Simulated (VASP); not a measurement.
# ZrTeSe: relaxation of cell and atoms with r2SCAN

ZrTeSe, a slab with vacuum:

```
Zr Se Te
1.0
     3.82265    0.00000    0.00000
    -1.91132    3.31051    0.00000
     0.00000    0.00000   31.62931
Zr Se Te
1 1 1
Direct
  0.33333 0.66667 0.28880
  0.66667 0.33333 0.33818
  0.66667 0.33333 0.22666
```

```
Program                : VASP 6.6.1
Task                   : relaxation of cell and atoms
Functional             : r2SCAN
Potentials or basis    : VASP PAW PBE potentials, release 64 (Zr_sv, Se, Te)
Cutoff                 : 550 eV
k mesh                 : 12 × 12 × 1
Occupations            : fermi-dirac, width 0.02 eV
Spin                   : no spin polarisation
Dipole correction      : yes
Further INCAR settings : ALGO = Normal; EDIFF = 1e-07; IBRION = 2; EDIFFG = -0.005; NSW = 80; ISIF = 3
```

| Item | Value |
| --- | --- |
| Relaxed cell | a = 3.828 Å, b = 3.828 Å, c = 31.629 Å, α = 90.00°, β = 90.00°, γ = 120.00° |
| Space group after relaxing (to 0.1 Å) | P3m1 (No. 156) |
| Energy gained by relaxing | 0.5 meV/atom |
| Ionic steps | 6 |
| Largest force after relaxing | 0.004 eV/Å |
| Band gap on the k mesh | 0.76 eV (least direct gap 1.12 eV) |

Forces on the atoms (eV/Å):
```
Zr   0.000  0.000 -0.003
Se   0.000  0.000  0.004
Te   0.000  0.000 -0.001
```

Step by step:
```
step  energy change (eV)  largest force (eV/Å)  pressure (GPa)  volume (Å³)
   1              0.0000                0.1646           -0.07       400.27
   2             -0.0012                0.0473            0.00       399.91
   3             -0.0013                0.0380            0.02       399.82
   4             -0.0016                0.0266           -0.01       401.22
   5             -0.0016                0.0262           -0.01       401.43
   6             -0.0016                0.0036            0.00       401.34
```

Final structure:
```
Zr Se Te
1.0
     3.82775    0.00000    0.00000
    -1.91387    3.31493    0.00000
     0.00000    0.00000   31.62931
Zr Se Te
1 1 1
Direct
  0.33333 0.66667 0.28870
  0.66667 0.33333 0.33786
  0.66667 0.33333 0.22708
```

Levels at points of the mesh, in eV from the valence-band top:
```csv
k point,band 10,band 11,band 12,band 13,band 14,band 15
"(0.00, 0.00, 0.00)",-0.77,0.00,0.00,2.05,3.39,3.39
"(0.50, 0.00, 0.00)",-2.12,-0.63,-0.35,0.78,3.21,3.55
```

Run time: 78 min on 1 thread of Intel(R) Xeon(R) 6975P-C (Granite Rapids), on a shared host, peak memory 0.81 GiB.

Caveat: the relaxation moved the vacuum too, so the length across it says nothing of the material; semilocal functionals underestimate gaps, and a narrow one can read as zero; the PAW data sets were made with another functional, which shifts forces and pressure a little; spin-orbit coupling is left out, which moves the levels of the heavy elements.
